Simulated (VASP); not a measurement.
# Cd3O4 (C2/m) in VASP: notebook

Runs on Cd3O4. Level: PBE. Tasks: single point, relaxation of cell and atoms.

Program: VASP 6.6.1. These are calculated values, not measurements. Logs are shortened: lines on timing, memory, paths and dates and some standing lists are left out, and cuts for length are marked.

## 1. The cell of the first run

Symmetry: C2/m, No. 12, monoclinic system. Conventional cell: a = 11.873 Å, b = 3.354 Å, c = 5.729 Å, α = 90.00°, β = 118.56°, γ = 90.00°. Within 2.9 Å of Cd (site symmetry m) lie 6 O at 2.20 to 2.43 Å. Within 2.8 Å of Cd (site symmetry 2/m) lie 6 O at 2.14 to 2.37 Å. O (site symmetry m) has 4 Cd at 2.14 to 2.40 Å within 2.8 Å. Within 3.1 Å of O (site symmetry m) lie 5 Cd at 2.21 to 2.43 Å and 5 O at 2.97 to 3.09 Å.

## 2. Single point, PBE

The input, INCAR:

```
SYSTEM = Cd3O4
ALGO = Normal
EDIFF = 1E-6
ENCUT = 520
GGA = PE
ISIF = 2
ISMEAR = 0
LASPH = .TRUE.
LCHARG = .FALSE.
LREAL = .FALSE.
LWAVE = .FALSE.
NBANDS = 39
NELM = 100
PREC = Accurate
SIGMA = 0.1
```

The input, KPOINTS:

```
k-points
0
G
  6 6 4
  0 0 0
```

The input, POSCAR:

```
Cd3O4
1.0
    5.9327899710     -1.6770518562     -0.2042754698
    5.9327899710      1.6770518562     -0.2042754698
   -2.5641837009      0.0000000000      5.1227613756
Cd O
3 4
Direct
    0.7061231907      0.7061231907      0.7022095159
    0.2938768093      0.2938768093      0.2977904841
    0.0000000000      0.0000000000      0.0000000000
    0.1269055408      0.1269055408      0.4202355509
    0.8730944592      0.8730944592      0.5797644491
    0.6437839047      0.6437839047      1.0100550462
    0.3562160953      0.3562160953     -0.0100550462
```

Potentials or basis: VASP PAW PBE potentials, release 64 (Cd, O).

Command:

```
cat potpaw_PBE.64/Cd/POTCAR potpaw_PBE.64/O/POTCAR > POTCAR
mpirun -np 1 vasp_std > vasp.out
```

OUTCAR:

```text
SYSTEM = Cd3O4
   EDIFF = 1E-6
   ENCUT = 520
   GGA = PE
   ISIF = 2
   ISMEAR = 0
   LASPH = .TRUE.
   LREAL = .FALSE.
   NELM = 100
   PREC = Accurate

 ion  position               nearest neighbor table
   1  0.706  0.706  0.702-   4 2.20   4 2.20   6 2.21   5 2.40   7 2.43   7 2.43   3 3.06   2 3.40
                             2 3.40   2 3.48   2 3.48
   2  0.294  0.294  0.298-   5 2.20   5 2.20   7 2.21   4 2.40   6 2.43   6 2.43   3 3.06   1 3.40
                             1 3.40   1 3.48   1 3.48
   3  0.000  0.000  0.000-   4 2.14   5 2.14   6 2.37   6 2.37   7 2.37   7 2.37   1 3.06   2 3.06

   4  0.127  0.127  0.420-   3 2.14   1 2.20   1 2.20   2 2.40
   5  0.873  0.873  0.580-   3 2.14   2 2.20   2 2.20   1 2.40
   6  0.644  0.644  0.010-   1 2.21   3 2.37   3 2.37   2 2.43   2 2.43
   7  0.356  0.356  0.990-   2 2.21   3 2.37   3 2.37   1 2.43   1 2.43

  LATTYP: Found a base centered monoclinic cell.
 ALAT       =    11.8726113905
 B/A-ratio  =     0.2825076642
 C/A-ratio  =     0.4825118283
 COS(beta)  =    -0.4781114840

  Lattice vectors:

 A1 = (   5.9327899710,  -1.6770518562,  -0.2042754698)
 A2 = (   5.9327899710,   1.6770518562,  -0.2042754698)
 A3 = (  -2.5641837009,   0.0000000000,   5.1227613756)

Analysis of symmetry for initial positions (statically):
=====================================================================
 Subroutine PRICEL returns:
 Original cell was already a primitive cell.

 Routine SETGRP: Setting up the symmetry group for a
 base centered monoclinic supercell.

 Subroutine GETGRP returns: Found  4 space group operations
 (whereof  4 operations were pure point group operations)
 out of a pool of  4 trial point group operations.

The static configuration has the point symmetry C_2h.

Analysis of symmetry for dynamics (positions and initial velocities):
=====================================================================
 Subroutine PRICEL returns:
 Original cell was already a primitive cell.

 Routine SETGRP: Setting up the symmetry group for a
 base centered monoclinic supercell.

 Subroutine GETGRP returns: Found  4 space group operations
 (whereof  4 operations were pure point group operations)
 out of a pool of  4 trial point group operations.

The dynamic configuration has the point symmetry C_2h.

 Subroutine INISYM returns: Found  4 space group operations
 (whereof  4 operations are pure point group operations),
 and found     1 'primitive' translations

[... 110 lines left out ...]
   ISIF   =      2    stress and relaxation
   ISYM   =      2    0-nonsym 1-usesym 2-fastsym
   POTIM  = 0.5000    time-step for ionic-motion
   TEBEG  =    0.0;   TEEND  =   0.0 temperature during run
   PSTRESS=    0.0 pullay stress
   NELECT =      60.0000    total number of electrons
   NUPDOWN=      -1.0000    fix difference up-down
   EMIN   =  10.00;   EMAX   =-10.00  energy-range for DOS
   EFERMI =   0.00;   METHOD = LEGACY
   ISMEAR =     0;   SIGMA  =   0.10  broadening in eV -4-tet -1-fermi 0-gaus
   EFERMI_NEDOS =   21; number of points for ismear=-14 and -15
   IALGO  =     38    algorithm
   IMIX   =      4    mixing-type and parameters
     AMIX     =   0.40;   BMIX     =  1.00
     AMIX_MAG =   1.60;   BMIX_MAG =  1.00
  volume/ion in A,a.u.               =      14.31        96.58
  Fermi-wavevector in a.u.,A,eV,Ry     =   1.379946  2.607720 25.908909  1.904251
  Thomas-Fermi vector in A             =   2.504869
   LORBIT       =      0    0 simple, 1 ext, 2 COOP (PROOUT), +10 PAW based schemes
   GGA     = PE    functional components
   LHFCALC =     F    Hartree Fock is set to
   AEXX    =    0.0000 exact exchange contribution
   IVDW    =     0    specifies the selected vdW correction
   LEPSILON=     F    determine dielectric tensor
   LRPA    =     F    only Hartree local field effects (RPA)
 non-spin polarized calculation
 Gauss-broadening in eV      SIGMA  =   0.10
  energy-cutoff  :      520.00
  volume of cell :      100.18
 maximum number of plane-waves:      2719
 NGX is ok and might be reduce to    48
   NGX = 23   NGY = 23   NGZ = 21

 number of electron      59.9999996 magnetization

 Free energy of the ion-electron system (eV)
  ---------------------------------------------------
  ext. energy  EPLUGINS =         0.00000000
  ---------------------------------------------------
  free energy    TOTEN  =       -26.21752200 eV

  energy without entropy =      -26.16863327  energy(sigma->0) =      -26.19307763

 E-fermi :   0.3884     XC(G=0): -10.6137

 val. band max:        0.3854657286   @ k =   0.3333   0.3333   0.0000
 cond. band min:       0.3891951468   @ k =   0.5000   0.5000   0.5000
 fundamental gap:      0.0037294183
 Fermi energy:         0.3883532072

 k-point     1 :       0.0000    0.0000    0.0000
  band No.  band energies     occupation
      1     -16.6983      2.00000
      2     -15.9518      2.00000
      3     -15.9064      2.00000
      4     -15.8112      2.00000
      5      -6.8916      2.00000
      6      -6.5207      2.00000
[... 997 lines left out ...]
     38      10.1339      0.00000
     39      10.7634      0.00000

 [... further k-points ...]

------------------------ aborting loop because EDIFF is reached ----------------------------------------

  FORCE on cell =-STRESS in cart. coord.  units (eV):
  Direction    XX          YY          ZZ          XY          YZ          ZX
  --------------------------------------------------------------------------------------
  -------------------------------------------------------------------------------------
  Total        0.6402459      0.9021302      1.1276582      0.0000000      0.0000000      0.0509281
  in kB       10.2392459     14.4274765     18.0342725      0.0000000      0.0000000      0.8144764
  external PRESSURE =      14.2336650 kB  Pullay stress =       0.0000000 kB

 VOLUME and BASIS-vectors are now :
 -----------------------------------------------------------------------------
  energy-cutoff  :      520.00
  volume of cell :      100.18
      direct lattice vectors                 reciprocal lattice vectors
     5.932789971 -1.677051856 -0.204275470     0.085755343 -0.298142242  0.042924594
     5.932789971  1.677051856 -0.204275470     0.085755343  0.298142242  0.042924594
    -2.564183701  0.000000000  5.122761376     0.006839168  0.000000000  0.198630545

 POSITION                                       TOTAL-FORCE (eV/Angst)
 -----------------------------------------------------------------------------------
      6.57797      0.00000      3.30876        -0.015777      0.000000      0.024819
      2.72343      0.00000      1.40545         0.015777      0.000000     -0.024819
      0.00000      0.00000      0.00000        -0.000000      0.000000      0.000000
      0.42825      0.00000      2.10092        -0.029332      0.000000      0.014236
      8.87315      0.00000      2.61329         0.029332      0.000000     -0.014236
      7.61309      0.00000     -0.21151        -0.022452      0.000000      0.017266
      1.68831      0.00000      4.92572         0.022452      0.000000     -0.017266
 -----------------------------------------------------------------------------------
    total drift:                                0.000000      0.000000      0.000000

  FREE ENERGIE OF THE ION-ELECTRON SYSTEM (eV)
  ---------------------------------------------------
  free  energy   TOTEN  =       -26.2175219989 eV

  energy  without entropy=      -26.1686332656  energy(sigma->0) =      -26.19307763
```

Run time: 3.2 min. Hardware: 1 thread of Intel Xeon 6975P-C (Granite Rapids), shared host; peak memory 0.39 GiB.

Results:

- Free energy: -26.2175 eV
- Pressure: 1.4 GPa
- Largest force: 0.033 eV/Å
- Band gap on the k mesh: zero (bands 30 and 31 overlap by 0.29 eV)

Forces in eV/Å, atoms in the order of the input:
```
Cd  -0.016  0.000  0.025
Cd   0.016  0.000 -0.025
Cd   0.000  0.000  0.000
O   -0.029  0.000  0.014
O    0.029  0.000 -0.014
O   -0.022  0.000  0.017
O    0.022  0.000 -0.017
```

Stress tensor (GPa, compression positive):
```
1.02 0.00 0.08
0.00 1.44 0.00
0.08 0.00 1.80
```

Levels at points of the mesh, in eV from the Fermi level:
| k point | band 26 | band 27 | band 28 | band 29 | band 30 | band 31 | band 32 | band 33 | band 34 | band 35 |
| --- | --- | --- | --- | --- | --- | --- | --- | --- | --- | --- |
| (0.00, 0.00, 0.00) | -0.63 | -0.59 | -0.53 | -0.38 | 0.07 | 0.21 | 1.49 | 5.95 | 6.66 | 6.92 |
| (0.50, 0.00, 0.00) | -1.45 | -1.09 | -0.79 | -0.68 | -0.33 | 0.11 | 6.39 | 6.49 | 6.94 | 8.13 |
| (0.50, 0.50, 0.00) | -0.67 | -0.42 | -0.03 | 0.02 | 0.03 | 0.24 | 3.84 | 4.41 | 6.67 | 7.24 |
| (0.00, 0.00, 0.50) | -0.98 | -0.92 | -0.82 | -0.23 | -0.12 | 0.14 | 4.33 | 4.74 | 6.40 | 7.02 |
| (0.50, 0.00, 0.50) | -1.21 | -0.87 | -0.61 | -0.41 | -0.20 | 0.23 | 6.15 | 6.19 | 6.87 | 7.10 |
| (0.50, 0.50, 0.50) | -1.15 | -0.77 | -0.70 | -0.30 | -0.11 | 0.00 | 4.31 | 4.44 | 6.86 | 7.03 |

Caveat: semilocal functionals underestimate gaps, and a narrow one can read as zero.

## 3. Relaxation of cell and atoms, PBE

This run uses another cell than the first one, of 13.23 Å³/atom.

The input, INCAR:

```
PREC = Accurate ; ENCUT = 600
EDIFF = 1E-7 ; ISMEAR = 0
SIGMA = 0.1 ; LREAL = F
LASPH = T ; NELM = 60
ALGO = Normal ; ISIF = 3
LWAVE = F ; LCHARG = F
GGA = PE ; IBRION = 2
NSW = 90 ; EDIFFG = -0.04
```

The input, KPOINTS:

```
Automatic mesh
0
Gamma
  6 6 4
```

The input, POSCAR:

```
Cd3O4
1.0
    5.9600955372     -1.5525862015      0.0000000000
    5.9600955372      1.5525862015      0.0000000000
   -2.4037080912      0.0000000000      5.0034621221
Cd O
3 4
Direct
    0.7440000000      0.7440000000      0.6970000000
    0.2560000000      0.2560000000      0.3030000000
    0.0000000000      0.0000000000      0.0000000000
    0.1130000000      0.1130000000      0.4530000000
    0.8870000000      0.8870000000      0.5470000000
    0.6400000000      0.6400000000      0.9720000000
    0.3600000000      0.3600000000      0.0280000000
```

Potentials or basis: VASP PAW PBE potentials, release 64 (Cd, O).

Command:

```
cat potpaw_PBE.64/Cd/POTCAR potpaw_PBE.64/O/POTCAR > POTCAR
mpirun -np 1 vasp_std > vasp.out
```

It took 44 min on 1 thread of Intel Xeon 6975P-C (Granite Rapids), shared host; peak memory 0.47 GiB.

The run converged. Its results:

```yaml
Free_energy: -26.2167 eV
Relaxed_volume: 14.51 Å³/atom
Relaxed_cell: a = 6.196 Å, b = 6.196 Å, c = 5.742 Å, α = 117.09°, β = 117.09°, γ = 31.54°
Space_group_after_relaxing_to_0.1_Å: C2/m (No. 12)
Energy_gained_by_relaxing: 281.1 meV/atom
Ionic_steps: 18
Pressure_after_relaxing: 0.0 GPa
Largest_force_after_relaxing: 0.022 eV/Å
Band_gap_on_the_k_mesh: zero (bands 30 and 31 overlap by 0.27 eV)
```

Forces in eV/Å, atoms in the order of the input:
```
Cd  -0.016  0.000 -0.015
Cd   0.016  0.000  0.015
Cd   0.000  0.000  0.000
O   -0.003  0.000  0.001
O    0.003  0.000 -0.001
O    0.000  0.000  0.007
O    0.000  0.000 -0.007
```

Stress tensor (GPa, compression positive):
```
-0.07  0.00  0.00
 0.00  0.10  0.00
 0.00  0.00  0.02
```

The path:
```
step  energy change (eV)  largest force (eV/Å)  pressure (GPa)  volume (Å³)
   1              0.0000                3.7743           12.15        92.60
   2             -0.9799                1.3132           -5.87       106.68
   3             -0.9940                1.2326           -4.44       104.77
   4             -1.3973                0.9858           -1.11       101.81
   5             -1.5287                1.4717            3.61        98.56
   6             -1.7804                0.9003            2.06        99.74
   7             -1.8593                0.5040            0.89       100.83
   8             -1.8930                0.3014           -0.07       101.79
   9             -1.9114                0.2801           -1.28       103.14
  10             -1.9331                0.2767            0.06       101.86
  11             -1.9372                0.2777            0.99       101.03
  12             -1.9540                0.1388            0.61       101.30
  13             -1.9605                0.1450            0.25       101.60
  14             -1.9647                0.0776           -0.28       102.03
  15             -1.9651                0.0870           -0.49       102.21
  16             -1.9671                0.0705            0.05       101.62
  17             -1.9671                0.0691            0.10       101.57
  18             -1.9676                0.0219            0.02       101.60
```

Final structure:
```yaml
crystal:
  lattice:
    - [5.96001, -1.68419, -0.18352]
    - [5.96001, 1.68419, -0.18352]
    - [-2.56006, 0.00000, 5.13991]
  atoms:
    - { symbol: Cd, position: [0.70744, 0.70744, 0.70379] }
    - { symbol: Cd, position: [0.29256, 0.29256, 0.29621] }
    - { symbol: Cd, position: [0.00000, 0.00000, 0.00000] }
    - { symbol: O, position: [0.12788, 0.12788, 0.42116] }
    - { symbol: O, position: [0.87212, 0.87212, 0.57884] }
    - { symbol: O, position: [0.64323, 0.64323, 0.00885] }
    - { symbol: O, position: [0.35677, 0.35677, 0.99115] }
```

Levels at points of the mesh, in eV from the Fermi level:
```csv
k point,band 28,band 29,band 30,band 31,band 32,band 33
"(0.00, 0.00, 0.00)",-0.54,-0.36,0.08,0.19,1.45,5.91
"(0.50, 0.00, 0.00)",-0.78,-0.67,-0.32,0.10,6.33,6.39
"(0.50, 0.50, 0.00)",-0.02,0.01,0.03,0.22,3.77,4.36
"(0.00, 0.00, 0.50)",-0.80,-0.24,-0.11,0.13,4.23,4.70
"(0.50, 0.00, 0.50)",-0.60,-0.40,-0.18,0.22,6.08,6.12
"(0.50, 0.50, 0.50)",-0.69,-0.29,-0.14,0.00,4.25,4.42
```

Caveat: semilocal functionals underestimate gaps, and a narrow one can read as zero.
